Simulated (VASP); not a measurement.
# HfB2 (P6/mmm) in VASP: settings compared, part 2 of 2

VASP 6.6.1.

## 4. Relaxation of shape and atoms at fixed volume, BLYP+D3(BJ) (volume scaled by 0.96)

The input, INCAR:

```
PREC = Accurate
ENCUT = 600
EDIFF = 1E-6
ISMEAR = 0
SIGMA = 0.05
LREAL = False
LASPH = True
NELM = 80
ALGO = Normal
ISIF = 4
LWAVE = False
LCHARG = False
GGA = B5
ALDAX = 1.0
AGGAX = 1.0
AGGAC = 1.0
ALDAC = 0.0
IVDW = 12
VDW_S6 = 1.0
VDW_S8 = 2.6996
VDW_A1 = 0.4298
VDW_A2 = 4.2359
IBRION = 2
NSW = 60
EDIFFG = -0.01
```

The input, KPOINTS:

```
regular mesh
0
Gamma
  8 8 8
```

The input, POSCAR:

```
HfB2
1.0
    3.0647301396      0.0000000000      0.0000000000
   -1.5323650698      2.6541341566      0.0000000000
    0.0000000000      0.0000000000      3.4240954683
Hf B
1 2
Direct
    0.0000000000      0.0000000000      0.0000000000
    0.3333333333      0.6666666667      0.5000000000
    0.6666666667      0.3333333333      0.5000000000
```

On the command line:

```
$ cat potpaw_PBE.64/Hf_pv/POTCAR potpaw_PBE.64/B/POTCAR > POTCAR
$ mpirun -np 1 vasp_std > vasp.out
```

It took 21 s on 1 thread of Intel Xeon Platinum 8488C (Sapphire Rapids), shared host; peak memory 0.17 GiB.

Results (log left out):

```
Free energy                : -25.8386 eV
Pressure after relaxing    : 11.9 GPa
Band gap on the k mesh     : zero (band 8 reaches 9.43 eV, above the bottom of band 9 at 8.66 eV)
Dispersion energy per atom : -0.893 eV
```

Final structure:
```
Hf B
1.0
     3.06473    0.00000    0.00000
    -1.53237    2.65413    0.00000
     0.00000    0.00000    3.42410
Hf B
1 2
Cartesian
  0.0000 0.0000 0.0000
  0.0000 1.7694 1.7120
  1.5324 0.8847 1.7120
```

Levels at points of the mesh, in eV from the Fermi level:
```csv
k point,band 6,band 7,band 8,band 9,band 10,band 11
"(0.00, 0.00, 0.00)",-2.98,-2.98,-2.74,4.30,4.30,4.82
"(0.50, 0.00, 0.00)",-4.37,-3.48,-2.92,2.27,2.90,6.00
"(0.00, 0.00, 0.50)",-1.23,-1.23,0.49,0.49,1.07,1.07
"(0.50, 0.00, 0.50)",-5.14,-4.81,-2.36,4.38,4.62,6.67
```

Caveat: the cell differs from its parent crystal (volume scaled by 0.96); the relaxation stopped at its first step, so nothing moved; the PAW data sets were made with another functional, which shifts forces and pressure a little; spin-orbit coupling is left out, which moves the levels of the heavy elements; pairwise dispersion overbinds metals, which lowers pressure and volume.

## 5. Relaxation of shape and atoms at fixed volume, PBE+D4 (volume scaled by 0.98)

The input, INCAR:

```
ALGO     = Normal         # electronic algorithm
EDIFF    = 1E-7           # SCF threshold, eV
EDIFFG   = -0.01          # ionic threshold
ENCUT    = 600            # plane-wave cutoff, eV
GGA      = PE             # functional
IBRION   = 2              # ionic algorithm
ISIF     = 4              # what is computed and relaxed
ISMEAR   = 0              # smearing method
IVDW     = 13             # dispersion correction
LASPH    = T              # aspherical terms in the spheres
LCHARG   = F              # write CHGCAR
LREAL    = F              # projectors in reciprocal space
LWAVE    = F              # write WAVECAR
NELM     = 100            # most SCF steps
NSW      = 60             # ionic steps
PREC     = Accurate       # precision mode
SIGMA    = 0.05           # smearing width, eV
```

The input, KPOINTS:

```
k-points
0
Gamma
  8 8 8
```

The input, POSCAR:

```
HfB2
1.0
    3.1092982409      0.0000000000      0.0000000000
   -1.5546491204      2.6927312646      0.0000000000
    0.0000000000      0.0000000000      3.4136907738
Hf B
1 2
Direct
    0.0000000000      0.0000000000      0.0000000000
    0.3333333333      0.6666666667      0.5000000000
    0.6666666667      0.3333333333      0.5000000000
```

On the command line:

```
$ cat potpaw_PBE.64/Hf_pv/POTCAR potpaw_PBE.64/B/POTCAR > POTCAR
$ mpirun -np 1 vasp_std > vasp.out
```

Wall time 24 s (1 thread of Intel Xeon Platinum 8488C (Sapphire Rapids), shared host); peak memory 0.17 GiB.

The run converged. Its results:

```yaml
Free_energy: -27.3236 eV
Pressure_after_relaxing: 5.3 GPa
Band_gap_on_the_k_mesh: zero (band 8 reaches 8.50 eV, above the bottom of band 9 at 7.98 eV)
Dispersion_energy_per_atom: -0.323 eV
```

Stress tensor (GPa, compression positive):
```
5.33 0.00 0.00
0.00 5.33 0.00
0.00 0.00 5.09
```

Final structure:
```
CELL_PARAMETERS angstrom
3.10930 0.00000 0.00000
-1.55465 2.69273 0.00000
0.00000 0.00000 3.41369
ATOMIC_POSITIONS crystal
Hf 0.00000 0.00000 0.00000
B 0.33333 0.66667 0.50000
B 0.66667 0.33333 0.50000
```

Levels at points of the mesh, in eV from the Fermi level:
| k point | band 5 | band 6 | band 7 | band 8 | band 9 | band 10 | band 11 | band 12 |
| --- | --- | --- | --- | --- | --- | --- | --- | --- |
| (0.00, 0.00, 0.00) | -3.05 | -3.04 | -3.04 | -2.68 | 4.23 | 4.23 | 4.97 | 5.03 |
| (0.50, 0.00, 0.00) | -9.08 | -4.19 | -3.50 | -2.98 | 2.24 | 2.88 | 5.91 | 5.93 |
| (0.00, 0.00, 0.50) | -8.49 | -1.25 | -1.25 | 0.24 | 0.24 | 1.05 | 1.05 | 2.53 |
| (0.50, 0.00, 0.50) | -7.53 | -5.15 | -4.84 | -2.60 | 4.19 | 4.54 | 6.54 | 7.74 |

Caveat: the cell differs from its parent crystal (volume scaled by 0.98); the relaxation stopped at its first step, so nothing moved; spin-orbit coupling is left out, which moves the levels of the heavy elements; pairwise dispersion overbinds metals, which lowers pressure and volume.

## 6. Relaxation of shape and atoms at fixed volume, BLYP+D3(BJ)

This run uses another cell than the first one, of 9.52 Å³/atom, 0.927 times its volume.

The input, INCAR:

```
SYSTEM = HfB2
PREC = Accurate
ENCUT = 600
EDIFF = 1E-6
ISMEAR = 0
SIGMA = 0.05
LREAL = .False.
LASPH = .True.
NELM = 100
ALGO = Normal
ISIF = 4
LWAVE = .False.
LCHARG = .False.
GGA = B5
ALDAX = 1.0
AGGAX = 1.0
AGGAC = 1.0
ALDAC = 0.0
IVDW = 12
VDW_S6 = 1.0
VDW_S8 = 2.6996
VDW_A1 = 0.4298
VDW_A2 = 4.2359
IBRION = 2
NSW = 60
EDIFFG = -0.04
```

The input, KPOINTS:

```
regular mesh
0
Gamma
  8 8 8
  0 0 0
```

The input, POSCAR:

```
HfB2
1.0
    3.0858567194      0.0000000000      0.0000000000
   -1.5429283597      2.6724303115      0.0000000000
    0.0000000000      0.0000000000      3.4635496817
Hf B
1 2
Direct
    0.0000000000      0.0000000000      0.0000000000
    0.3333333333      0.6666666667      0.5000000000
    0.6666666667      0.3333333333      0.5000000000
```

Potentials or basis: VASP PAW PBE potentials, release 64 (Hf_pv, B).

On the command line:

```
$ cat potpaw_PBE.64/Hf_pv/POTCAR potpaw_PBE.64/B/POTCAR > POTCAR
$ mpirun -np 1 vasp_std > vasp.out
```

Wall time 31 s (1 thread of Intel Xeon Platinum 8488C (Sapphire Rapids), shared host); peak memory 0.18 GiB.

It converged, with:

| Item | Value |
| --- | --- |
| Free energy | -25.8750 eV |
| Pressure after relaxing | 4.6 GPa |
| Band gap on the k mesh | zero (band 8 reaches 9.25 eV, above the bottom of band 9 at 8.45 eV) |
| Dispersion energy per atom | -0.870 eV |

Stress tensor (GPa, compression positive):
```
4.93 0.00 0.00
0.00 4.93 0.00
0.00 0.00 3.99
```

Final structure:
```
CELL_PARAMETERS angstrom
3.08586 0.00000 0.00000
-1.54293 2.67243 0.00000
0.00000 0.00000 3.46355
ATOMIC_POSITIONS crystal
Hf 0.00000 0.00000 0.00000
B 0.33333 0.66667 0.50000
B 0.66667 0.33333 0.50000
```

Levels at points of the mesh, in eV from the Fermi level:
```tsv
k point	band 4	band 5	band 6	band 7	band 8	band 9	band 10	band 11	band 12
(0.00, 0.00, 0.00)	-13.81	-2.99	-2.89	-2.89	-2.79	4.17	4.17	4.64	4.64
(0.50, 0.00, 0.00)	-9.80	-8.99	-4.30	-3.43	-2.83	2.20	2.82	5.79	5.99
(0.00, 0.00, 0.50)	-11.35	-8.32	-1.20	-1.20	0.53	0.53	1.05	1.05	2.07
(0.50, 0.00, 0.50)	-10.45	-7.50	-5.02	-4.72	-2.40	4.17	4.50	6.49	7.25
```

Caveat: the relaxation stopped at its first step, so nothing moved; the PAW data sets were made with another functional, which shifts forces and pressure a little; spin-orbit coupling is left out, which moves the levels of the heavy elements; pairwise dispersion overbinds metals, which lowers pressure and volume.

## 7. Summary

| task | level | cell | cutoff (eV) | gap on the mesh (eV) | pressure (GPa) |
| --- | --- | --- | --- | --- | --- |
| single point | r2SCAN | a = 3.177, b = 3.177, c = 3.527 Å, angles 90.0, 90.0, 120.0°, 3 atoms | 520 | none | -10.0 |
| relaxation of shape and atoms at fixed volume | PBE+D4 | relaxed from a = 3.090, b = 3.090, c = 3.387 Å, angles 90.0, 90.0, 120.0°, 3 atoms | 600 | none | 11.3 |
| relaxation of shape and atoms at fixed volume | BLYP+D3(BJ) | relaxed from a = 3.065, b = 3.065, c = 3.424 Å, angles 90.0, 90.0, 120.0°, 3 atoms | 600 | none | 11.9 |
| relaxation of shape and atoms at fixed volume | PBE+D4 | relaxed from a = 3.109, b = 3.109, c = 3.414 Å, angles 90.0, 90.0, 120.0°, 3 atoms | 600 | none | 5.3 |
| relaxation of shape and atoms at fixed volume | BLYP+D3(BJ) | relaxed from a = 3.086, b = 3.086, c = 3.464 Å, angles 90.0, 90.0, 120.0°, 3 atoms | 600 | none | 4.6 |

Alike in all rows: potentials or basis VASP PAW PBE potentials, release 64 (Hf_pv, B); no spin polarisation; k mesh 8 × 8 × 8; smearing gaussian 0.05 eV.

Caveats: spin-orbit coupling is left out, which moves the levels of the heavy elements; the relaxation stopped at its first step, so nothing moved (some runs); pairwise dispersion overbinds metals, which lowers pressure and volume (some runs); the PAW data sets were made with another functional, which shifts forces and pressure a little (some runs).

Total energies depend on the potentials used, so only differences within one code and one set of settings carry meaning.
